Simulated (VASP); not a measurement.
## SnP4: single point with PBE

SnP4:

```xyz
5
Lattice="-3.0362 3.0362 3.0362 3.0362 -3.0362 3.0362 3.0362 3.0362 -3.0362" Properties=species:S:1:pos:R:3 pbc="T T T"
Sn    0.0000    0.0000    0.0000
P     1.5181    1.5181    1.5181
P    -1.5181    1.5181    1.5181
P     1.5181    1.5181   -1.5181
P     1.5181   -1.5181    1.5181
```

The cell was generated, and may not be a known phase.

- Program: VASP 6.6.1
- Task: single point
- Functional: PBE
- Potentials or basis: VASP PAW PBE potentials, release 64 (Sn_d, P)
- Cutoff: 520 eV
- k mesh: 10 × 10 × 10
- Occupations: gaussian, width 0.1 eV
- Spin: no spin polarisation
- Dipole correction: no
- Further INCAR settings: ALGO = Normal; EDIFF = 1e-06; NBANDS = 25

The pressure is -0.1 GPa and the band gap on the k mesh is zero (bands 17 and 18 overlap by 2.67 eV).

Levels at points of the mesh, in eV from the Fermi level:
| k point | band 13 | band 14 | band 15 | band 16 | band 17 | band 18 | band 19 | band 20 | band 21 | band 22 |
| --- | --- | --- | --- | --- | --- | --- | --- | --- | --- | --- |
| (0.00, 0.00, 0.00) | -4.14 | -3.09 | -3.09 | -3.09 | 1.34 | 1.34 | 1.34 | 2.51 | 2.93 | 2.93 |
| (0.50, 0.00, 0.00) | -2.34 | -1.94 | -1.52 | -1.37 | -0.94 | -0.19 | 0.23 | 1.95 | 2.37 | 2.47 |
| (0.50, 0.50, 0.50) | -2.18 | -2.18 | -2.18 | 1.94 | 1.94 | 1.94 | 2.34 | 2.34 | 2.34 | 2.99 |

Run time: 66 s on 1 thread of AMD EPYC 9R45 96-Core Processor (Zen 5), with other jobs on the host, peak memory 0.27 GiB.

Caveat: spin-orbit coupling is left out, which moves the levels of the heavy elements.
